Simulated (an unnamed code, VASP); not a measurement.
**Two plane-wave programs on SnTe**

```
Sn Te
1.0
     0.00000    3.31433    3.15650
     3.31433    0.00000    3.15650
     3.31433    3.31433    0.00000
Sn Te
1 1
Cartesian
  0.0000 0.0000 0.0000
  3.3143 3.3143 3.1565
```

Change from the starting cell: strain +0.050 along x and y, +0.000 along z, atoms carried along.

Alike in both runs: task single point; functional PBEsol; k mesh 10 × 10 × 10; occupations gaussian, width 0.03 eV; no spin polarisation.

|  | VASP | unnamed code |
| --- | --- | --- |
| version | VASP 6.6.1 | unnamed code |
| potentials or method | VASP PAW PBE potentials, release 64 (Sn_d, Te) | scalar-relativistic, plane waves, PAW |
| plane-wave cutoff (eV) | 500 | 420 |
| valence electrons in the cell | 20 | 30 |

|  | VASP | unnamed code | unnamed code less VASP |
| --- | --- | --- | --- |
| gap on the k mesh at the Fermi level (eV) | 0.05 | 0.05 | +0.002 |
| least direct gap on the mesh (eV) | 0.05 | 0.05 | +0.002 |
| pressure (GPa) | -3.8 | -3.8 | +0.02 |
| traceless stress, the component that is largest in VASP (GPa) | 3.01 | 2.99 | -0.013 |

VASP's potentials were made for PBE, not for PBEsol. With one functional, cell and mesh, what is left measures potentials, basis and numerics. VASP's potentials hold 20 valence electrons a cell and the unnamed code's 30, so a difference there can come from the potentials and not from the codes.

Spin-orbit coupling is off throughout.

Cost of the runs:

|  | VASP | unnamed code |
| --- | --- | --- |
| wall time | not given | 6.1 s |
| run on | 1 core | 1 thread |
| processor | AMD EPYC 9R45 (Zen 5) | Arm Neoverse V2 |
| launch command | `mpirun -np 1 vasp_std > vasp.out` | `dft run input.yaml --threads 1 --pin off --max-ram 2560MiB --backend cpu --events-out ev --progress --plain --runs-dir out` |

Each run was timed once on a shared host, so it is rough. A time includes anything else that the run computed. The unnamed code was a development build.
